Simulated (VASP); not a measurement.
# Sc2GaN3 (P6/mmm) in VASP: single point with PBE

Aim: the single point of Sc2GaN3 with PBE.

Everything below comes from runs of VASP 6.6.1. Logs are shortened: lines on timing, memory, paths and dates and some standing lists are left out, and cuts for length are marked.

## 1. The cell of the first run

The structure is hexagonal, space group P6/mmm (No. 191). Conventional cell: a = 5.539 Å, b = 5.539 Å, c = 3.026 Å, α = 90.00°, β = 90.00°, γ = 120.00°. Sc (site symmetry -6m2) has 6 N at 2.20 Å within 2.9 Å. Ga (site symmetry 6/mmm) has 2 Ga at 3.03 Å and 12 N at 3.16 Å and 6 Sc at 3.20 Å within 4.0 Å. N (site symmetry mmm) has 4 Sc at 2.20 Å and 4 N at 2.77 Å within 2.9 Å.

The cell was built from a structure type or drawn by symmetry, and may not be a known phase.

## 2. Single point, PBE

The input, INCAR:

```
  PREC = Accurate
  ENCUT = 600
  EDIFF = 1E-6
  ISMEAR = 0
  SIGMA = 0.15
  LREAL = False
  LASPH = True
  NELM = 120
  ALGO = Normal
  ISIF = 2
  LWAVE = False
  LCHARG = True
  GGA = PE
  LELF = True
  LVHAR = True
  NBANDS = 34
  GGA_COMPAT = False
```

The input, KPOINTS:

```
regular mesh
0
Gamma
  3 3 3
```

The input, POSCAR:

```
Sc2GaN3
1.0
    5.5389409901     -0.0000000030      0.0000000000
   -2.7694704924      4.7968636090      0.0000000000
    0.0000000000      0.0000000000      3.0260890557
Sc Ga N
2 1 3
Direct
    0.6666666667      0.3333333333      0.0000000000
    0.3333333333      0.6666666667      0.0000000000
    0.0000000000      0.0000000000      0.0000000000
    0.5000000000      0.0000000000      0.5000000000
    0.0000000000      0.5000000000      0.5000000000
    0.5000000000      0.5000000000      0.5000000000
```

Potentials or basis: VASP PAW PBE potentials, release 64 (Sc_sv, Ga_d, N).

Run with:

```sh
> cat potpaw_PBE.64/Sc_sv/POTCAR potpaw_PBE.64/Ga_d/POTCAR potpaw_PBE.64/N/POTCAR > POTCAR
> mpirun -np 1 vasp_std > vasp.out
```

OUTCAR:

```text
PREC = Accurate
   ENCUT = 600
   EDIFF = 1E-6
   ISMEAR = 0
   LREAL = False
   LASPH = True
   NELM = 120
   ISIF = 2
   GGA = PE

 ion  position               nearest neighbor table
   1  0.667  0.333  0.000-   4 2.20   4 2.20   5 2.20   5 2.20   6 2.20   6 2.20   2 3.20   2 3.20
                             2 3.20
   2  0.333  0.667  0.000-   4 2.20   4 2.20   5 2.20   5 2.20   6 2.20   6 2.20   1 3.20   1 3.20
                             1 3.20
   3  0.000  0.000  0.000-
   4  0.500  0.000  0.500-   1 2.20   2 2.20   1 2.20   2 2.20
   5  0.000  0.500  0.500-   1 2.20   2 2.20   1 2.20   2 2.20
   6  0.500  0.500  0.500-   1 2.20   2 2.20   1 2.20   2 2.20

  LATTYP: Found a hexagonal cell.
 ALAT       =     5.5389409901
 C/A-ratio  =     0.5463298961

  Lattice vectors:

 A1 = (   5.5389409901,  -0.0000000030,   0.0000000000)
 A2 = (  -2.7694704924,   4.7968636090,   0.0000000000)
 A3 = (   0.0000000000,   0.0000000000,   3.0260890557)

Analysis of symmetry for initial positions (statically):
=====================================================================
 Subroutine PRICEL returns:
 Original cell was already a primitive cell.

 Routine SETGRP: Setting up the symmetry group for a
 hexagonal supercell.

 Subroutine GETGRP returns: Found 24 space group operations
 (whereof 24 operations were pure point group operations)
 out of a pool of 24 trial point group operations.

The static configuration has the point symmetry D_6h.

Analysis of symmetry for dynamics (positions and initial velocities):
=====================================================================
 Subroutine PRICEL returns:
 Original cell was already a primitive cell.

 Routine SETGRP: Setting up the symmetry group for a
 hexagonal supercell.

 Subroutine GETGRP returns: Found 24 space group operations
 (whereof 24 operations were pure point group operations)
 out of a pool of 24 trial point group operations.

The dynamic configuration has the point symmetry D_6h.

 Subroutine INISYM returns: Found 24 space group operations
 (whereof 24 operations are pure point group operations),
 and found     1 'primitive' translations

----------------------------------------------------------------------------------------

                                     Primitive cell

  volume of cell :      80.4018

  direct lattice vectors                    reciprocal lattice vectors
     5.538940990 -0.000000003  0.000000000     0.180539927  0.104234775  0.000000000
    -2.769470492  4.796863609  0.000000000     0.000000000  0.208469550  0.000000000
     0.000000000  0.000000000  3.026089056     0.000000000  0.000000000  0.330459541

  length of vectors
     5.538940990  5.538940990  3.026089056     0.208469550  0.208469550  0.330459541

  position of ions in fractional coordinates (direct lattice)
     0.666666667  0.333333333  0.000000000
     0.333333333  0.666666667  0.000000000
     0.000000000  0.000000000  0.000000000
     0.500000000  0.000000000  0.500000000
     0.000000000  0.500000000  0.500000000
     0.500000000  0.500000000  0.500000000

  ion indices of the primitive-cell ions
   primitive index   ion index
                 1           1
                 2           2
                 3           3
                 4           4
                 5           5
                 6           6

----------------------------------------------------------------------------------------

 KPOINTS: regular mesh

Automatic generation of k-mesh.
 Grid dimensions read from file:
 generate k-points for:    3    3    3

 Generating k-lattice:

  Cartesian coordinates                     Fractional coordinates (reciprocal lattice)
     0.060179976  0.034744925  0.000000000     0.333333333  0.000000000  0.000000000
     0.000000000  0.069489850  0.000000000     0.000000000  0.333333333  0.000000000
     0.000000000  0.000000000  0.110153180     0.000000000  0.000000000  0.333333333

  Length of vectors
     0.069489850  0.069489850  0.110153180

  Shift w.r.t. Gamma in fractional coordinates (k-lattice)
     0.000000000  0.000000000  0.000000000

 Subroutine IBZKPT returns following result:
 ===========================================

 Found      6 irreducible k-points:

 Following reciprocal coordinates:
            Coordinates               Weight
  0.000000  0.000000  0.000000      1.000000
  0.333333 -0.000000  0.000000      6.000000
  0.333333  0.333333  0.000000      2.000000
  0.000000  0.000000  0.333333      2.000000
  0.333333 -0.000000  0.333333     12.000000
  0.333333  0.333333  0.333333      4.000000
   k-points           NKPTS =      6   k-points in BZ     NKDIM =      6   number of bands    NBANDS=     34
   number of dos      NEDOS =    301   number of ions     NIONS =      6
   total plane-waves  NPLWV =  55296
   dimension x,y,z NGX =    48 NGY =   48 NGZ =   24
   dimension x,y,z NGXF=    96 NGYF=   96 NGZF=   48
   ions per type =               2   1   3
   NGX,Y,Z   is equivalent  to a cutoff of  14.41, 14.41, 13.19 a.u.
   NGXF,Y,Z  is equivalent  to a cutoff of  28.81, 28.81, 26.37 a.u.
 SYSTEM =  unknown system
   PREC   = accura    normal or accurate (medium, high low for compatibility)
   ISTART =      0    job   : 0-new  1-cont  2-samecut
   ICHARG =      2    charge: 1-file 2-atom 10-const
   ISPIN  =      1    spin polarized calculation?
   LNONCOLLINEAR =      F non collinear calculations
   LSORBIT =      F    spin-orbit coupling
   LASPH  =      T    aspherical Exc in radial PAW
   ENCUT  =  600.0 eV  44.10 Ry    6.64 a.u.  11.06 11.06  6.04*2*pi/ulx,y,z
   NELM   =    120;   NELMIN=  2; NELMDL= -5     # of ELM steps
   EDIFF  = 0.1E-05   stopping-criterion for ELM
   LREAL  =      F    real-space projection
   EDIFFG = 0.1E-04   stopping-criterion for IOM
   NSW    =      0    number of steps for IOM
   IBRION =     -1    ionic relax: 0-MD 1-quasi-New 2-CG
   NFREE  =      0    steps in history (QN), initial steepest desc. (CG)
   ISIF   =      2    stress and relaxation
   ISYM   =      2    0-nonsym 1-usesym 2-fastsym
   POTIM  = 0.5000    time-step for ionic-motion
   TEBEG  =    0.0;   TEEND  =   0.0 temperature during run
   PSTRESS=    0.0 pullay stress
   NELECT =      50.0000    total number of electrons
   NUPDOWN=      -1.0000    fix difference up-down
   EMIN   =  10.00;   EMAX   =-10.00  energy-range for DOS
   EFERMI =   0.00;   METHOD = LEGACY
   ISMEAR =     0;   SIGMA  =   0.15  broadening in eV -4-tet -1-fermi 0-gaus
   EFERMI_NEDOS =   21; number of points for ismear=-14 and -15
   IALGO  =     38    algorithm
   IMIX   =      4    mixing-type and parameters
     AMIX     =   0.40;   BMIX     =  1.00
     AMIX_MAG =   1.60;   BMIX_MAG =  1.00
  volume/ion in A,a.u.               =      13.40        90.43
  Fermi-wavevector in a.u.,A,eV,Ry     =   1.397364  2.640635 26.567093  1.952626
  Thomas-Fermi vector in A             =   2.520628
   LORBIT       =      0    0 simple, 1 ext, 2 COOP (PROOUT), +10 PAW based schemes
   GGA     = PE    functional components
   LHFCALC =     F    Hartree Fock is set to
   AEXX    =    0.0000 exact exchange contribution
   IVDW    =     0    specifies the selected vdW correction
   LEPSILON=     F    determine dielectric tensor
   LRPA    =     F    only Hartree local field effects (RPA)
 non-spin polarized calculation
 Gauss-broadening in eV      SIGMA  =   0.15
  energy-cutoff  :      600.00
  volume of cell :       80.40
 maximum number of plane-waves:      2697
 NGX is ok and might be reduce to    48
   NGX = 23   NGY = 23   NGZ = 13

 number of electron      50.0000007 magnetization

 Free energy of the ion-electron system (eV)
  ---------------------------------------------------
  ext. energy  EPLUGINS =         0.00000000
  ---------------------------------------------------
  free energy    TOTEN  =       -43.22804688 eV

  energy without entropy =      -43.20982937  energy(sigma->0) =      -43.21893812

 E-fermi :   3.8619     XC(G=0): -11.0701

 val. band max:        3.7117133110   @ k =   0.3333  -0.0000   0.3333
 cond. band min:       3.9983514429   @ k =   0.0000   0.0000   0.0000
 fundamental gap:      0.2866381319
 Fermi energy:         3.8618733176

 k-point     1 :       0.0000    0.0000    0.0000
  band No.  band energies     occupation
      1     -43.5075      2.00000
      2     -43.4589      2.00000
      3     -22.4220      2.00000
      4     -22.4220      2.00000
      5     -22.1489      2.00000
      6     -22.1489      2.00000
[... 26 lines left out ...]
     33       8.9353      0.00000
     34       9.6370      0.00000

 k-point     2 :       0.3333   -0.0000    0.0000
  band No.  band energies     occupation
      1     -43.4973      2.00000
      2     -43.4692      2.00000
      3     -22.4357      2.00000
      4     -22.3753      2.00000
      5     -22.1997      2.00000
      6     -22.1348      2.00000
[... 26 lines left out ...]
     33       9.2727      0.00000
     34       9.7780      0.00000

 k-point     3 :       0.3333    0.3333    0.0000
  band No.  band energies     occupation
      1     -43.4833      2.00000
      2     -43.4833      2.00000
      3     -22.4501      2.00000
      4     -22.2880      2.00000
      5     -22.2880      2.00000
      6     -22.1212      2.00000
[... 26 lines left out ...]
     33       9.1602      0.00000
     34       9.9059      0.00000

 k-point     4 :       0.0000    0.0000    0.3333
  band No.  band energies     occupation
      1     -43.4631      2.00000
      2     -43.4173      2.00000
      3     -22.3467      2.00000
      4     -22.3264      2.00000
      5     -22.3264      2.00000
      6     -22.1946      2.00000
[... 26 lines left out ...]
     33      10.1343      0.00000
     34      10.2731      0.00000

 k-point     5 :       0.3333   -0.0000    0.3333
  band No.  band energies     occupation
      1     -43.4534      2.00000
      2     -43.4270      2.00000
      3     -22.3382      2.00000
      4     -22.3163      2.00000
      5     -22.2896      2.00000
      6     -22.2231      2.00000
[... 26 lines left out ...]
     33       9.7766      0.00000
     34      10.1375      0.00000

 k-point     6 :       0.3333    0.3333    0.3333
  band No.  band energies     occupation
      1     -43.4402      2.00000
      2     -43.4402      2.00000
      3     -22.3504      2.00000
      4     -22.2767      2.00000
      5     -22.2767      2.00000
      6     -22.2048      2.00000
[... 26 lines left out ...]
     33       9.3544      0.00000
     34      10.3418      0.00000

------------------------ aborting loop because EDIFF is reached ----------------------------------------

  FORCE on cell =-STRESS in cart. coord.  units (eV):
  Direction    XX          YY          ZZ          XY          YZ          ZX
  --------------------------------------------------------------------------------------
  -------------------------------------------------------------------------------------
  Total        0.2700842      0.2700842      0.1530461      0.0000000     -0.0000000      0.0000000
  in kB        5.3820031      5.3820031      3.0497693      0.0000000     -0.0000000      0.0000000
  external PRESSURE =       4.6045918 kB  Pullay stress =       0.0000000 kB

 VOLUME and BASIS-vectors are now :
 -----------------------------------------------------------------------------
  energy-cutoff  :      600.00
  volume of cell :       80.40
      direct lattice vectors                 reciprocal lattice vectors
     5.538940990 -0.000000003  0.000000000     0.180539927  0.104234775  0.000000000
    -2.769470492  4.796863609  0.000000000     0.000000000  0.208469550  0.000000000
     0.000000000  0.000000000  3.026089056     0.000000000  0.000000000  0.330459541

 POSITION                                       TOTAL-FORCE (eV/Angst)
 -----------------------------------------------------------------------------------
      2.76947      1.59895      0.00000         0.000000      0.000000      0.000000
      0.00000      3.19791      0.00000        -0.000000     -0.000000      0.000000
      0.00000      0.00000      0.00000         0.000000      0.000000      0.000000
      2.76947     -0.00000      1.51304         0.000000      0.000000      0.000000
     -1.38474      2.39843      1.51304        -0.000000      0.000000      0.000000
      1.38474      2.39843      1.51304         0.000000      0.000000      0.000000
 -----------------------------------------------------------------------------------
    total drift:                               -0.000000      0.000000     -0.000000

  FREE ENERGIE OF THE ION-ELECTRON SYSTEM (eV)
  ---------------------------------------------------
  free  energy   TOTEN  =       -43.2280468830 eV

  energy  without entropy=      -43.2098293667  energy(sigma->0) =      -43.21893812
```

Wall time 16 s (1 thread of Intel Xeon 6975P-C (Granite Rapids), shared host); peak memory 0.22 GiB.

Results:

```
Free energy            : -43.2280 eV
Pressure               : 0.5 GPa
Band gap on the k mesh : zero (bands 25 and 26 overlap by 0.90 eV)
```

Stress tensor (GPa, compression positive):
```
0.54 0.00 0.00
0.00 0.54 0.00
0.00 0.00 0.30
```

Caveat: the k points lie up to 0.69 Å⁻¹ apart, too coarse for converged energies and pressures of a metal.
